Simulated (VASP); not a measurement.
# Fe (Fm-3m) in VASP: single point with PBEsol

Aim: the single point of Fe with PBEsol.

Program: VASP 6.6.1. These are calculated values, not measurements. Logs are shortened: lines on timing, memory, paths and dates and some standing lists are left out, and cuts for length are marked.

### 1 The cell of the first run

Symmetry: Fm-3m, No. 225, cubic system. The conventional cell has a = 3.406 Å, b = 3.406 Å, c = 3.406 Å, α = 90.00°, β = 90.00°, γ = 90.00°. Within 3.2 Å of Fe (site symmetry m-3m) lie 12 Fe at 2.41 Å.

### 2 Single point, PBEsol

Contents of INCAR:

```
PREC = Accurate ; ENCUT = 520
EDIFF = 1E-6 ; ISMEAR = -1
SIGMA = 0.13605693000000002 ; LREAL = False
LASPH = True ; NELM = 80
ALGO = Normal ; ISIF = 2
LWAVE = False ; LCHARG = False
GGA = PS ; NBANDS = 10
```

Contents of KPOINTS:

```
Automatic mesh
0
Gamma
  16 16 16
```

Contents of POSCAR:

```
Fe
1.0
    0.0000000000      1.7032234113      1.7032234113
    1.7032234113      0.0000000000      1.7032234113
    1.7032234113      1.7032234113      0.0000000000
Fe
1
Direct
    0.0000000000      0.0000000000      0.0000000000
```

Potentials or basis: VASP PAW PBE potentials, release 64 (Fe).

Launch:

```console
$ cat potpaw_PBE.64/Fe/POTCAR > POTCAR
$ mpirun -np 1 vasp_std > vasp.out
```

OUTCAR:

```text
PREC = Accurate
   ENCUT = 520
   EDIFF = 1E-6
   ISMEAR = -1
   LREAL = False
   LASPH = True
   NELM = 80
   ISIF = 2
   GGA = PS

 ion  position               nearest neighbor table
   1  0.000  0.000  0.000-

  LATTYP: Found a face centered cubic cell.
 ALAT       =     3.4064468226

  Lattice vectors:

 A1 = (   0.0000000000,   1.7032234113,   1.7032234113)
 A2 = (   1.7032234113,   0.0000000000,   1.7032234113)
 A3 = (   1.7032234113,   1.7032234113,   0.0000000000)

Analysis of symmetry for initial positions (statically):
=====================================================================
 Subroutine PRICEL returns:
 Original cell was already a primitive cell.

 Routine SETGRP: Setting up the symmetry group for a
 face centered cubic supercell.

 Subroutine GETGRP returns: Found 48 space group operations
 (whereof 48 operations were pure point group operations)
 out of a pool of 48 trial point group operations.

The static configuration has the point symmetry O_h .

Analysis of symmetry for dynamics (positions and initial velocities):
=====================================================================
 Subroutine PRICEL returns:
 Original cell was already a primitive cell.

 Routine SETGRP: Setting up the symmetry group for a
 face centered cubic supercell.

 Subroutine GETGRP returns: Found 48 space group operations
 (whereof 48 operations were pure point group operations)
 out of a pool of 48 trial point group operations.

The dynamic configuration has the point symmetry O_h .

 Subroutine INISYM returns: Found 48 space group operations
 (whereof 48 operations are pure point group operations),
 and found     1 'primitive' translations

----------------------------------------------------------------------------------------

                                     Primitive cell

  volume of cell :       9.8820

  direct lattice vectors                    reciprocal lattice vectors
     0.000000000  1.703223411  1.703223411    -0.293561019  0.293561019  0.293561019
     1.703223411  0.000000000  1.703223411     0.293561019 -0.293561019  0.293561019
     1.703223411  1.703223411  0.000000000     0.293561019  0.293561019 -0.293561019

  length of vectors
     2.408721648  2.408721648  2.408721648     0.508462600  0.508462600  0.508462600

  position of ions in fractional coordinates (direct lattice)
     0.000000000  0.000000000  0.000000000

  ion indices of the primitive-cell ions
   primitive index   ion index
                 1           1

----------------------------------------------------------------------------------------

 KPOINTS: Automatic mesh

Automatic generation of k-mesh.
 Grid dimensions read from file:
 generate k-points for:   16   16   16

 Generating k-lattice:

  Cartesian coordinates                     Fractional coordinates (reciprocal lattice)
    -0.018347564  0.018347564  0.018347564     0.062500000  0.000000000  0.000000000
     0.018347564 -0.018347564  0.018347564     0.000000000  0.062500000  0.000000000
     0.018347564  0.018347564 -0.018347564     0.000000000  0.000000000  0.062500000

  Length of vectors
     0.031778912  0.031778912  0.031778912

  Shift w.r.t. Gamma in fractional coordinates (k-lattice)
     0.000000000  0.000000000  0.000000000

 Subroutine IBZKPT returns following result:
 ===========================================

 Found    145 irreducible k-points:

 Following reciprocal coordinates:
            Coordinates               Weight
  0.000000  0.000000  0.000000      1.000000
  0.062500  0.000000  0.000000      8.000000
  0.125000  0.000000  0.000000      8.000000
  0.187500  0.000000  0.000000      8.000000
  0.250000  0.000000  0.000000      8.000000
  0.312500  0.000000  0.000000      8.000000
[... 16 lines left out ...]
 -0.125000  0.062500  0.000000     24.000000
 -0.062500  0.062500  0.000000     12.000000
 [... further k-points ...]
   k-points           NKPTS =    145   k-points in BZ     NKDIM =    145   number of bands    NBANDS=     10
   number of dos      NEDOS =    301   number of ions     NIONS =      1
   total plane-waves  NPLWV =   5832
   dimension x,y,z NGX =    18 NGY =   18 NGZ =   18
   dimension x,y,z NGXF=    36 NGYF=   36 NGZF=   36
   ions per type =               1
   NGX,Y,Z   is equivalent  to a cutoff of  12.42, 12.42, 12.42 a.u.
   NGXF,Y,Z  is equivalent  to a cutoff of  24.85, 24.85, 24.85 a.u.
 SYSTEM =  unknown system
   PREC   = accura    normal or accurate (medium, high low for compatibility)
   ISTART =      0    job   : 0-new  1-cont  2-samecut
   ICHARG =      2    charge: 1-file 2-atom 10-const
   ISPIN  =      1    spin polarized calculation?
   LNONCOLLINEAR =      F non collinear calculations
   LSORBIT =      F    spin-orbit coupling
   LASPH  =      T    aspherical Exc in radial PAW
   ENCUT  =  520.0 eV  38.22 Ry    6.18 a.u.   4.48  4.48  4.48*2*pi/ulx,y,z
   NELM   =     80;   NELMIN=  2; NELMDL= -5     # of ELM steps
   EDIFF  = 0.1E-05   stopping-criterion for ELM
   LREAL  =      F    real-space projection
   EDIFFG = 0.1E-04   stopping-criterion for IOM
   NSW    =      0    number of steps for IOM
   IBRION =     -1    ionic relax: 0-MD 1-quasi-New 2-CG
   NFREE  =      0    steps in history (QN), initial steepest desc. (CG)
   ISIF   =      2    stress and relaxation
   ISYM   =      2    0-nonsym 1-usesym 2-fastsym
   POTIM  = 0.5000    time-step for ionic-motion
   TEBEG  =    0.0;   TEEND  =   0.0 temperature during run
   PSTRESS=    0.0 pullay stress
   NELECT =       8.0000    total number of electrons
   NUPDOWN=      -1.0000    fix difference up-down
   EMIN   =  10.00;   EMAX   =-10.00  energy-range for DOS
   EFERMI =   0.00;   METHOD = LEGACY
   ISMEAR =    -1;   SIGMA  =   0.14  broadening in eV -4-tet -1-fermi 0-gaus
   EFERMI_NEDOS =   21; number of points for ismear=-14 and -15
   IALGO  =     38    algorithm
   IMIX   =      4    mixing-type and parameters
     AMIX     =   0.40;   BMIX     =  1.00
     AMIX_MAG =   1.60;   BMIX_MAG =  1.00
  volume/ion in A,a.u.               =       9.88        66.69
  Fermi-wavevector in a.u.,A,eV,Ry     =   1.525773  2.883293 31.674128  2.327983
  Thomas-Fermi vector in A             =   2.633897
   LORBIT       =      0    0 simple, 1 ext, 2 COOP (PROOUT), +10 PAW based schemes
   GGA     = PS    functional components
   LHFCALC =     F    Hartree Fock is set to
   AEXX    =    0.0000 exact exchange contribution
   IVDW    =     0    specifies the selected vdW correction
   LEPSILON=     F    determine dielectric tensor
   LRPA    =     F    only Hartree local field effects (RPA)
 non-spin polarized calculation
  energy-cutoff  :      520.00
  volume of cell :        9.88
 maximum number of plane-waves:       283
 NGX is ok and might be reduce to    18
   NGX =  9   NGY =  9   NGZ =  9

 number of electron       8.0000003 magnetization

 Free energy of the ion-electron system (eV)
  ---------------------------------------------------
  ext. energy  EPLUGINS =         0.00000000
  ---------------------------------------------------
  free energy    TOTEN  =        -8.90218204 eV

  energy without entropy =       -8.80199625  energy(sigma->0) =       -8.85208915

 E-fermi :   7.0547     XC(G=0): -14.1331

 val. band max:        7.0541672699   @ k =  -0.1250   0.0625   0.0000
 cond. band min:       7.0653494945   @ k =  -0.3750   0.4375   0.1875
 fundamental gap:      0.0111822246
 Fermi energy:         7.0547405576

 k-point     1 :       0.0000    0.0000    0.0000
  band No.  band energies     occupation
      1      -2.0415      2.00000
      2       5.3223      1.99999
      3       5.3223      1.99999
      4       5.3223      1.99999
      5       6.9734      1.29036
      6       6.9734      1.29036
      7      30.6480      0.00000
      8      36.3723      0.00000
      9      36.3723      0.00000
     10      36.3723      0.00000

 k-point     2 :       0.0625    0.0000    0.0000
  band No.  band energies     occupation
      1      -1.8699      2.00000
      2       5.2560      2.00000
      3       5.3736      1.99999
      4       5.3736      1.99999
      5       6.9482      1.37272
      6       6.9482      1.37272
      7      30.4914      0.00000
      8      34.5201      0.00000
      9      36.2064      0.00000
     10      36.2064      0.00000

 k-point     3 :       0.1250    0.0000    0.0000
  band No.  band energies     occupation
      1      -1.3699      2.00000
      2       5.0823      2.00000
      3       5.5004      1.99998
      4       5.5004      1.99998
      5       6.9008      1.51225
      6       6.9008      1.51225
      7      29.3604      0.00000
      8      32.4922      0.00000
      9      35.8500      0.00000
     10      35.8500      0.00000

 k-point     4 :       0.1875    0.0000    0.0000
  band No.  band energies     occupation
      1      -0.5924      2.00000
      2       4.8766      2.00000
      3       5.6145      1.99995
      4       5.6145      1.99995
      5       6.9201      1.45806
      6       6.9201      1.45806
      7      26.7690      0.00000
      8      31.7129      0.00000
      9      35.4851      0.00000
     10      35.4851      0.00000
[... 222 lines left out ...]
 k-point    22 :      -0.1875    0.0625    0.0000
  band No.  band energies     occupation
      1      -0.1526      2.00000
      2       4.7398      2.00000
      3       5.6313      1.99994
      4       5.7106      1.99990
      5       6.7117      1.85124
      6       7.2252      0.44432
      7      25.8953      0.00000
      8      30.4260      0.00000
      9      34.5790      0.00000
     10      37.2026      0.00000

 k-point    23 :      -0.1250    0.0625    0.0000
  band No.  band energies     occupation
      1      -0.9943      2.00000
      2       4.9362      2.00000
      3       5.5938      1.99996
      4       5.5988      1.99995
      5       6.7131      1.84980
      6       7.0542      1.00211
      7      28.6708      0.00000
      8      31.1393      0.00000
      9      34.8759      0.00000
     10      37.2165      0.00000

 k-point    24 :      -0.0625    0.0625    0.0000
  band No.  band energies     occupation
      1      -1.5888      2.00000
      2       5.1374      2.00000
      3       5.4476      1.99999
      4       5.4732      1.99998
      5       6.8334      1.67156
      6       6.9938      1.22024
      7      30.1592      0.00000
      8      32.9074      0.00000
      9      35.1119      0.00000
     10      36.9381      0.00000

 [... further k-points ...]
[... 5 lines left out ...]
  --------------------------------------------------------------------------------------
  -------------------------------------------------------------------------------------
  Total        0.0170071      0.0170071      0.0170071      0.0000000     -0.0000000      0.0000000
  in kB        2.7573705      2.7573705      2.7573705      0.0000000     -0.0000000      0.0000000
  external PRESSURE =       2.7573705 kB  Pullay stress =       0.0000000 kB

 VOLUME and BASIS-vectors are now :
 -----------------------------------------------------------------------------
  energy-cutoff  :      520.00
  volume of cell :        9.88
      direct lattice vectors                 reciprocal lattice vectors
     0.000000000  1.703223411  1.703223411    -0.293561019  0.293561019  0.293561019
     1.703223411  0.000000000  1.703223411     0.293561019 -0.293561019  0.293561019
     1.703223411  1.703223411  0.000000000     0.293561019  0.293561019 -0.293561019

 POSITION                                       TOTAL-FORCE (eV/Angst)
 -----------------------------------------------------------------------------------
      0.00000      0.00000      0.00000         0.000000      0.000000     -0.000000
 -----------------------------------------------------------------------------------
    total drift:                                0.000000     -0.000000     -0.000000

  FREE ENERGIE OF THE ION-ELECTRON SYSTEM (eV)
  ---------------------------------------------------
  free  energy   TOTEN  =        -8.9021820426 eV

  energy  without entropy=       -8.8019962515  energy(sigma->0) =       -8.85208915
```

Run time: 15 s. Hardware: 1 thread of Intel Xeon 6975P-C, shared host; peak memory 0.13 GiB.

What came out:

```yaml
Free_energy: -8.9022 eV
Pressure: 0.3 GPa
Band_gap_on_the_k_mesh: zero (band 4 reaches 8.39 eV, above the bottom of band 5 at 6.18 eV)
```

Levels at points of the mesh, in eV from the Fermi level:
```tsv
k point	band 2	band 3	band 4	band 5	band 6	band 7
(0.00, 0.00, 0.00)	-1.73	-1.73	-1.73	-0.08	-0.08	23.59
(0.50, 0.00, 0.00)	-1.83	-1.83	0.15	1.05	1.05	8.66
(0.50, 0.50, 0.00)	-4.44	1.02	1.34	1.34	3.31	12.12
```

Caveat: the PAW data sets were made with another functional, which shifts forces and pressure a little; the run has no spin polarisation. Spin polarisation is off, so any magnetic state and its effect on volume and gap are missing.
